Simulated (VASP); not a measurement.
# Pb (Fm-3m) in VASP: a series of runs

The runs below take Pb through relaxation of volume and atoms at fixed shape, single point, with PBEsol.

Everything below comes from runs of VASP 6.6.1. Logs are shortened: lines on timing, memory, paths and dates and some standing lists are left out, and cuts for length are marked.

## 1. The cell of the first run

It takes space group Fm-3m (No. 225, cubic). Conventional cell: a = 4.950 Å, b = 4.950 Å, c = 4.950 Å, α = 90.00°, β = 90.00°, γ = 90.00°. Within 4.6 Å of Pb (site symmetry m-3m) lie 12 Pb at 3.50 Å.

## 2. Relaxation of volume and atoms at fixed shape, PBEsol

INCAR

```
SYSTEM = Pb
PREC = Accurate
ENCUT = 500
EDIFF = 1E-7
ISMEAR = 0
SIGMA = 0.05
LREAL = .False.
LASPH = .True.
NELM = 120
ALGO = Normal
ISIF = 8
LWAVE = .False.
LCHARG = .False.
GGA = PS
IBRION = 2
NSW = 80
EDIFFG = -0.02
GGA_COMPAT = .False.
NELMIN = 4
```

KPOINTS

```
regular mesh
0
Gamma
  4 4 4
  0 0 0
```

POSCAR

```
Pb
1.0
    4.9500000000      0.0000000000      0.0000000000
    0.0000000000      4.9500000000      0.0000000000
    0.0000000000      0.0000000000      4.9500000000
Pb
4
Direct
    0.0000000000      0.0000000000      0.0000000000
    0.0000000000      0.5000000000      0.5000000000
    0.5000000000      0.0000000000      0.5000000000
    0.5000000000      0.5000000000      0.0000000000
```

Potentials or basis: VASP PAW PBE potentials, release 64 (Pb_d).

On the command line:

```bash
$ cat potpaw_PBE.64/Pb_d/POTCAR > POTCAR
$ mpirun -np 1 vasp_std > vasp.out
```

OUTCAR:

```text
SYSTEM = Pb
   PREC = Accurate
   ENCUT = 500
   EDIFF = 1E-7
   ISMEAR = 0
   LREAL = .False.
   LASPH = .True.
   NELM = 120
   ISIF = 8
   GGA = PS
   IBRION = 2
   NSW = 80
   EDIFFG = -0.02
   NELMIN = 4

 ion  position               nearest neighbor table
   1  0.000  0.000  0.000-   2 3.50   3 3.50   4 3.50   2 3.50   3 3.50   2 3.50   4 3.50   2 3.50
                             3 3.50   4 3.50   3 3.50   4 3.50
   2  0.000  0.500  0.500-   1 3.50   3 3.50   4 3.50   1 3.50   4 3.50   1 3.50   3 3.50   1 3.50
                             3 3.50   4 3.50   4 3.50   3 3.50
   3  0.500  0.000  0.500-   1 3.50   2 3.50   4 3.50   1 3.50   4 3.50   2 3.50   4 3.50   4 3.50
                             1 3.50   2 3.50   1 3.50   2 3.50
   4  0.500  0.500  0.000-   1 3.50   2 3.50   3 3.50   2 3.50   3 3.50   1 3.50   3 3.50   3 3.50
                             1 3.50   2 3.50   2 3.50   1 3.50

  LATTYP: Found a simple cubic cell.
 ALAT       =     4.9500000000

  Lattice vectors:

 A1 = (   4.9500000000,   0.0000000000,   0.0000000000)
 A2 = (   0.0000000000,   4.9500000000,   0.0000000000)
 A3 = (   0.0000000000,   0.0000000000,   4.9500000000)

Analysis of symmetry for initial positions (statically):
=====================================================================
 Subroutine PRICEL returns following result:

  LATTYP: Found a face centered cubic cell.
 ALAT       =     4.9500000000

  Lattice vectors:

 A1 = (   2.4750000000,  -2.4750000000,   0.0000000000)
 A2 = (   2.4750000000,   0.0000000000,   2.4750000000)
 A3 = (   0.0000000000,  -2.4750000000,   2.4750000000)

   4 primitive cells build up your supercell.

 Routine SETGRP: Setting up the symmetry group for a
 simple cubic supercell.

 Subroutine GETGRP returns: Found 48 space group operations
 (whereof 48 operations were pure point group operations)
 out of a pool of 48 trial point group operations.

The static configuration has the point symmetry O_h .

Analysis of symmetry for dynamics (positions and initial velocities):
=====================================================================
 Subroutine PRICEL returns following result:

  LATTYP: Found a face centered cubic cell.
 ALAT       =     4.9500000000

  Lattice vectors:

 A1 = (   2.4750000000,  -2.4750000000,   0.0000000000)
 A2 = (   2.4750000000,   0.0000000000,   2.4750000000)
 A3 = (   0.0000000000,  -2.4750000000,   2.4750000000)

   4 primitive cells build up your supercell.

 Routine SETGRP: Setting up the symmetry group for a
 simple cubic supercell.

 Subroutine GETGRP returns: Found 48 space group operations
 (whereof 48 operations were pure point group operations)
 out of a pool of 48 trial point group operations.

The dynamic configuration has the point symmetry O_h .

 Subroutine INISYM returns: Found 48 space group operations
 (whereof 48 operations are pure point group operations),
 and found     4 'primitive' translations

----------------------------------------------------------------------------------------

                                     Primitive cell

  volume of cell :      30.3218

  direct lattice vectors                    reciprocal lattice vectors
     2.475000000 -2.475000000  0.000000000     0.202020202 -0.202020202 -0.202020202
     2.475000000  0.000000000  2.475000000     0.202020202  0.202020202  0.202020202
     0.000000000 -2.475000000  2.475000000    -0.202020202 -0.202020202  0.202020202

  length of vectors
     3.500178567  3.500178567  3.500178567     0.349909254  0.349909254  0.349909254

  position of ions in fractional coordinates (direct lattice)
     0.000000000  0.000000000  0.000000000

  ion indices of the primitive-cell ions
   primitive index   ion index
                 1           1

----------------------------------------------------------------------------------------

 KPOINTS: regular mesh

Automatic generation of k-mesh.
 Grid dimensions read from file:
 generate k-points for:    4    4    4

 Generating k-lattice:

  Cartesian coordinates                     Fractional coordinates (reciprocal lattice)
     0.050505051  0.000000000  0.000000000     0.250000000  0.000000000  0.000000000
     0.000000000  0.050505051  0.000000000     0.000000000  0.250000000  0.000000000
     0.000000000  0.000000000  0.050505051     0.000000000  0.000000000  0.250000000

  Length of vectors
     0.050505051  0.050505051  0.050505051

  Shift w.r.t. Gamma in fractional coordinates (k-lattice)
     0.000000000  0.000000000  0.000000000

 Subroutine IBZKPT returns following result:
 ===========================================

 Found     10 irreducible k-points:

 Following reciprocal coordinates:
            Coordinates               Weight
  0.000000  0.000000  0.000000      1.000000
  0.250000  0.000000  0.000000      6.000000
  0.500000  0.000000  0.000000      3.000000
  0.250000  0.250000  0.000000     12.000000
  0.500000  0.250000  0.000000     12.000000
  0.500000  0.500000  0.000000      3.000000
  0.250000  0.250000  0.250000      8.000000
  0.500000  0.250000  0.250000     12.000000
  0.500000  0.500000  0.250000      6.000000
  0.500000  0.500000  0.500000      1.000000
   k-points           NKPTS =     10   k-points in BZ     NKDIM =     10   number of bands    NBANDS=     33
   number of dos      NEDOS =    301   number of ions     NIONS =      4
   total plane-waves  NPLWV =  46656
   dimension x,y,z NGX =    36 NGY =   36 NGZ =   36
   dimension x,y,z NGXF=    72 NGYF=   72 NGZF=   72
   ions per type =               4
   NGX,Y,Z   is equivalent  to a cutoff of  12.09, 12.09, 12.09 a.u.
   NGXF,Y,Z  is equivalent  to a cutoff of  24.18, 24.18, 24.18 a.u.
 SYSTEM =  Pb
   PREC   = accura    normal or accurate (medium, high low for compatibility)
   ISTART =      0    job   : 0-new  1-cont  2-samecut
   ICHARG =      2    charge: 1-file 2-atom 10-const
   ISPIN  =      1    spin polarized calculation?
   LNONCOLLINEAR =      F non collinear calculations
   LSORBIT =      F    spin-orbit coupling
   LASPH  =      T    aspherical Exc in radial PAW
   ENCUT  =  500.0 eV  36.75 Ry    6.06 a.u.   9.02  9.02  9.02*2*pi/ulx,y,z
   NELM   =    120;   NELMIN=  4; NELMDL= -5     # of ELM steps
   EDIFF  = 0.1E-06   stopping-criterion for ELM
   LREAL  =      F    real-space projection
   EDIFFG = -.2E-01   stopping-criterion for IOM
   NSW    =     80    number of steps for IOM
   IBRION =      2    ionic relax: 0-MD 1-quasi-New 2-CG
   NFREE  =      1    steps in history (QN), initial steepest desc. (CG)
   ISIF   =      8    stress and relaxation
   ISYM   =      2    0-nonsym 1-usesym 2-fastsym
   POTIM  = 0.5000    time-step for ionic-motion
   TEBEG  =    0.0;   TEEND  =   0.0 temperature during run
   PSTRESS=    0.0 pullay stress
   NELECT =      56.0000    total number of electrons
   NUPDOWN=      -1.0000    fix difference up-down
   EMIN   =  10.00;   EMAX   =-10.00  energy-range for DOS
   EFERMI =   0.00;   METHOD = LEGACY
   ISMEAR =     0;   SIGMA  =   0.05  broadening in eV -4-tet -1-fermi 0-gaus
   EFERMI_NEDOS =   21; number of points for ismear=-14 and -15
   IALGO  =     38    algorithm
   IMIX   =      4    mixing-type and parameters
     AMIX     =   0.40;   BMIX     =  1.00
     AMIX_MAG =   1.60;   BMIX_MAG =  1.00
  volume/ion in A,a.u.               =      30.32       204.62
  Fermi-wavevector in a.u.,A,eV,Ry     =   1.265316  2.391100 21.783259  1.601024
  Thomas-Fermi vector in A             =   2.398575
   LORBIT       =      0    0 simple, 1 ext, 2 COOP (PROOUT), +10 PAW based schemes
   GGA     = PS    functional components
   LHFCALC =     F    Hartree Fock is set to
   AEXX    =    0.0000 exact exchange contribution
   IVDW    =     0    specifies the selected vdW correction
   LEPSILON=     F    determine dielectric tensor
   LRPA    =     F    only Hartree local field effects (RPA)
 conjugate gradient relaxation of ions
 non-spin polarized calculation
 Gauss-broadening in eV      SIGMA  =   0.05
  energy-cutoff  :      500.00
  volume of cell :      121.29
 maximum number of plane-waves:      3112
   NGX = 19   NGY = 19   NGZ = 19

--------------------------------------- Ionic step        1  -------------------------------------------

 number of electron      55.9999950 magnetization

 Free energy of the ion-electron system (eV)
  ---------------------------------------------------
  ext. energy  EPLUGINS =         0.00000000
  ---------------------------------------------------
  free energy    TOTEN  =       -16.14188835 eV

  energy without entropy =      -16.13767440  energy(sigma->0) =      -16.13978137

------------------------ aborting loop because EDIFF is reached ----------------------------------------

  FORCE on cell =-STRESS in cart. coord.  units (eV):
  Direction    XX          YY          ZZ          XY          YZ          ZX
  --------------------------------------------------------------------------------------
  -------------------------------------------------------------------------------------
  Total       -1.0569842     -1.0569842     -1.0569842     -0.0000000     -0.0000000     -0.0000000
  in kB      -13.9625090    -13.9625090    -13.9625090     -0.0000000     -0.0000000     -0.0000000
  external PRESSURE =     -13.9625090 kB  Pullay stress =       0.0000000 kB

 VOLUME and BASIS-vectors are now :
 -----------------------------------------------------------------------------
  energy-cutoff  :      500.00
  volume of cell :      121.29
      direct lattice vectors                 reciprocal lattice vectors
     4.950000000  0.000000000  0.000000000     0.202020202  0.000000000  0.000000000
     0.000000000  4.950000000  0.000000000     0.000000000  0.202020202  0.000000000
     0.000000000  0.000000000  4.950000000     0.000000000  0.000000000  0.202020202
[... 39 lines left out ...]
 POSITION                                       TOTAL-FORCE (eV/Angst)
 -----------------------------------------------------------------------------------
      4.88690      4.88690      0.00000         0.000000     -0.000000      0.000000
      0.00000      2.44345      2.44345        -0.000000     -0.000000     -0.000000
      2.44345      0.00000      2.44345         0.000000      0.000000      0.000000
      2.44345      2.44345      4.88690         0.000000      0.000000     -0.000000
 -----------------------------------------------------------------------------------
    total drift:                                0.000000      0.000000      0.000000

  FREE ENERGIE OF THE ION-ELECTRON SYSTEM (eV)
  ---------------------------------------------------
  free  energy   TOTEN  =       -16.1552224898 eV

  energy  without entropy=      -16.1510090775  energy(sigma->0) =      -16.15311578

--------------------------------------- Ionic step        3  -------------------------------------------

 number of electron      55.9999985 magnetization

 Free energy of the ion-electron system (eV)
  ---------------------------------------------------
  ext. energy  EPLUGINS =         0.00000000
  ---------------------------------------------------
  free energy    TOTEN  =       -16.15718325 eV

  energy without entropy =      -16.15296983  energy(sigma->0) =      -16.15507654

 E-fermi :   7.8775     XC(G=0): -10.4833

 val. band max:        7.8536423503   @ k =   0.5000   0.5000   0.0000
 cond. band min:       8.0363059238   @ k =   0.2500   0.0000   0.0000
 fundamental gap:      0.1826635735
 Fermi energy:         7.8774887717

 k-point     1 :       0.0000    0.0000    0.0000
  band No.  band energies     occupation
      1      -9.7856      2.00000
      2      -9.7856      2.00000
      3      -9.7856      2.00000
      4      -9.6899      2.00000
      5      -9.6899      2.00000
      6      -9.6899      2.00000
[... 371 lines left out ...]
 POSITION                                       TOTAL-FORCE (eV/Angst)
 -----------------------------------------------------------------------------------
      0.00000      0.00000      0.00000        -0.000000      0.000000     -0.000000
      0.00000      2.45159      2.45159        -0.000000      0.000000      0.000000
      2.45159      0.00000      2.45159         0.000000      0.000000      0.000000
      2.45159      2.45159      0.00000         0.000000     -0.000000      0.000000
 -----------------------------------------------------------------------------------
    total drift:                                0.000000      0.000000      0.000000

  FREE ENERGIE OF THE ION-ELECTRON SYSTEM (eV)
  ---------------------------------------------------
  free  energy   TOTEN  =       -16.1571832469 eV

  energy  without entropy=      -16.1529698337  energy(sigma->0) =      -16.15507654

 reached required accuracy - stopping structural energy minimisation
```

Wall time 60 s (1 thread of Intel Xeon (Emerald Rapids), shared host); peak memory 0.22 GiB.

What came out:

```yaml
Free_energy: -16.1572 eV
Relaxed_volume: 29.47 Å³/atom
Relaxed_cell: a = 4.903 Å, b = 4.903 Å, c = 4.903 Å, α = 90.00°, β = 90.00°, γ = 90.00°
Space_group_after_relaxing_to_0.1_Å: Fm-3m (No. 225)
Energy_gained_by_relaxing: 3.8 meV/atom
Ionic_steps: 3
Pressure_after_relaxing: 0.0 GPa
Band_gap_on_the_k_mesh: zero (bands 28 and 29 overlap by 1.84 eV)
```

Step by step:
| step | energy change (eV) | largest force (eV/Å) | pressure (GPa) | volume (Å³) |
| --- | --- | --- | --- | --- |
| 1 | 0.0000 | 0.0000 | -1.40 | 121.29 |
| 2 | -0.0133 | 0.0000 | 0.54 | 116.71 |
| 3 | -0.0153 | 0.0000 | 0.00 | 117.88 |

Final structure:
```yaml
crystal:
  lattice:
    - [4.90318, 0.00000, 0.00000]
    - [0.00000, 4.90318, 0.00000]
    - [0.00000, 0.00000, 4.90318]
  atoms:
    - { symbol: Pb, position: [0.00000, 0.00000, 0.00000] }
    - { symbol: Pb, position: [0.00000, 0.50000, 0.50000] }
    - { symbol: Pb, position: [0.50000, 0.00000, 0.50000] }
    - { symbol: Pb, position: [0.50000, 0.50000, 0.00000] }
```

Levels at points of the mesh, in eV from the Fermi level:
```
           k point  band 26  band 27  band 28  band 29  band 30  band 31
(0.00, 0.00, 0.00)    -3.86    -3.86     1.61     1.61     1.61     1.61
(0.50, 0.00, 0.00)    -1.90    -1.90    -1.90    -0.23    -0.23     1.94
(0.50, 0.50, 0.00)    -1.56    -1.56    -1.56    -0.02    -0.02    -0.02
(0.50, 0.50, 0.50)    -4.82    -4.82    -4.82     5.27     5.27     5.27
```

Caveat: the PAW data sets were made with another functional, which shifts forces and pressure a little; spin-orbit coupling is left out, which moves the levels of the heavy elements.

## 3. Single point, PBEsol

This run uses another cell than the first one, of 29.53 Å³/atom.

INCAR

```
SYSTEM = Pb
PREC     = Accurate       ! precision mode
ENCUT    = 500            ! plane-wave cutoff, eV
EDIFF    = 1E-6           ! SCF threshold, eV
ISMEAR   = 0              ! smearing method
SIGMA    = 0.05           ! smearing width, eV
LREAL    = .FALSE.        ! projectors in reciprocal space
LASPH    = .TRUE.         ! aspherical terms in the spheres
NELM     = 120            ! most SCF steps
ALGO     = Normal         ! electronic algorithm
ISIF     = 2              ! what is computed and relaxed
LWAVE    = .FALSE.        ! write WAVECAR
LCHARG   = .FALSE.        ! write CHGCAR
GGA      = PS             ! functional
NBANDS   = 36             ! bands
GGA_COMPAT= .FALSE.
```

KPOINTS

```
Automatic mesh
0
G
  4 4 4
  0 0 0
```

POSCAR

```
Pb
1.0
    4.9064893708      0.0000000000      0.0000000000
    0.0000000000      4.9064893708      0.0000000000
    0.0000000000      0.0000000000      4.9064893708
Pb
4
Direct
    0.0000000000      0.0000000000      0.0000000000
    0.0000000000      0.5000000000      0.5000000000
    0.5000000000      0.0000000000      0.5000000000
    0.5000000000      0.5000000000      0.0000000000
```

Potentials or basis: VASP PAW PBE potentials, release 64 (Pb_d).

On the command line:

```bash
$ cat potpaw_PBE.64/Pb_d/POTCAR > POTCAR
$ mpirun -np 1 vasp_std > vasp.out
```

It took 39 s on 1 thread of AMD EPYC (Zen 3), shared host; peak memory 0.17 GiB.

It converged, with:

| Quantity | Value |
| --- | --- |
| Free energy | -16.1554 eV |
| Pressure | -0.1 GPa |
| Band gap on the k mesh | zero (bands 28 and 29 overlap by 1.83 eV) |

Levels at points of the mesh, in eV from the Fermi level:
```
           k point  band 26  band 27  band 28  band 29  band 30  band 31
(0.00, 0.00, 0.00)    -3.85    -3.85     1.61     1.61     1.61     1.61
(0.50, 0.00, 0.00)    -1.89    -1.89    -1.89    -0.23    -0.23     1.93
(0.50, 0.50, 0.00)    -1.56    -1.56    -1.56    -0.02    -0.02    -0.02
(0.50, 0.50, 0.50)    -4.81    -4.81    -4.81     5.26     5.26     5.26
```

Caveat: the PAW data sets were made with another functional, which shifts forces and pressure a little; spin-orbit coupling is left out, which moves the levels of the heavy elements.

The gap in the log of VASP goes by the Fermi energy; the results here count the filled bands.